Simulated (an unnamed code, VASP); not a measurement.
# Os in VASP and in the unnamed code

```xyz
2
Lattice="2.7394 0.0000 0.0000 -1.3697 2.3724 0.0000 0.0000 0.0000 4.3138" Properties=species:S:1:pos:R:3 pbc="T T T"
Os    0.0000    1.5816    1.0785
Os    1.3697    0.7908    3.2354
```

Alike in both runs: task single point; functional r2SCAN; k mesh 13 × 13 × 7; occupations gaussian, width 1 eV; no spin polarisation.

|  | VASP | unnamed code |
| --- | --- | --- |
| version | VASP 6.6.1 | unnamed code |
| potentials or method | VASP PAW PBE potentials, release 64 (Os_sv_GW) | plane waves (500 eV) with PAW, scalar-relativistic |
| plane-wave cutoff (eV) | 620 | 500 |
| valence electrons in the cell | 32 | 32 |

```csv
,VASP,unnamed code,unnamed code less VASP
pressure (GPa),1.9,2.7,+0.74
"traceless stress, the component that is largest in VASP (GPa)",1.87,1.86,-0.009
```

VASP's potentials were made for PBE, not for r2SCAN.

Neither program's run includes spin-orbit coupling.

Run times:

|  | VASP | unnamed code |
| --- | --- | --- |
| wall time | not given | 2.6 s |
| run on | 1 core | 2 threads |
| processor | Intel Xeon Platinum 8488C (Sapphire Rapids) | Arm Neoverse V2 |
| launch command | `mpirun -np 1 vasp_std > vasp.out` | `dft run input.yaml --threads 2 --pin off --max-ram 5120MiB --backend cpu --events-out ev --progress --plain --runs-dir out` |

Each time is that of a single run on a host shared with other jobs, which can slow it. A time includes anything else that the run computed. The unnamed code was a development build.
